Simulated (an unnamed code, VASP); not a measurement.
## One calculation of TaN, two programs

```
Ta N
1.0
     5.14810    0.00000    0.00000
    -2.57405    4.45839    0.00000
     0.00000    0.00000    2.87567
Ta N
3 3
Direct
  0.00000 0.00000 0.00000
  0.33333 0.66667 0.50000
  0.66667 0.33333 0.50000
  0.39348 0.00000 0.00000
  0.60652 0.60652 0.00000
  0.00000 0.39348 0.00000
```

Alike in both runs: functional LDA; k mesh 9 × 9 × 12; occupations gaussian, width 0.1 eV; no spin polarisation.

The unnamed code relaxed the structure, and its values are those at the end. VASP's run is a single point on that final structure, the one shown.

```csv
,VASP,unnamed code
version,VASP 6.6.1,unnamed code
potentials or method,"VASP PAW LDA potentials, release 64 (Ta_sv_GW, N), cutoff 600 eV","scalar-relativistic, plane waves, PAW"
valence electrons in the cell,54,54
```

The unnamed code gave:

- gap on the k mesh at the Fermi level (eV): none
- pressure (GPa): 0.0
- rms of the force components (eV/Å): 0.000

**Question.** Estimate VASP's values.

**Answer.** gap on the k mesh at the Fermi level (eV): none; pressure (GPa): 1.2; rms of the force components (eV/Å): 0.004.

LDA's correlation is that of Perdew and Zunger in VASP and of Perdew and Wang (1992) in the unnamed code. A gap of «none» marks a metal or a gap that the smearing closes.

Spin-orbit coupling is off throughout.

Time and hardware:

|  | unnamed code | VASP |
| --- | --- | --- |
| wall time | 31 s | not given |
| run on | 4 threads | 1 core |
| processor | Arm Neoverse V1 | Intel Xeon Platinum 8488C (Sapphire Rapids) |
| launch command | `dft run input.yaml --threads 4 --pin off --max-ram 10240MiB --backend cpu --events-out ev --progress --plain --runs-dir out` | `mpirun -np 1 vasp_std > vasp.out` |

Each time is that of a single run on a shared host, so it is rough. The unnamed code's time covers its whole relaxation, of 6 steps. The unnamed code was a development build. These times show the scale of the cost.
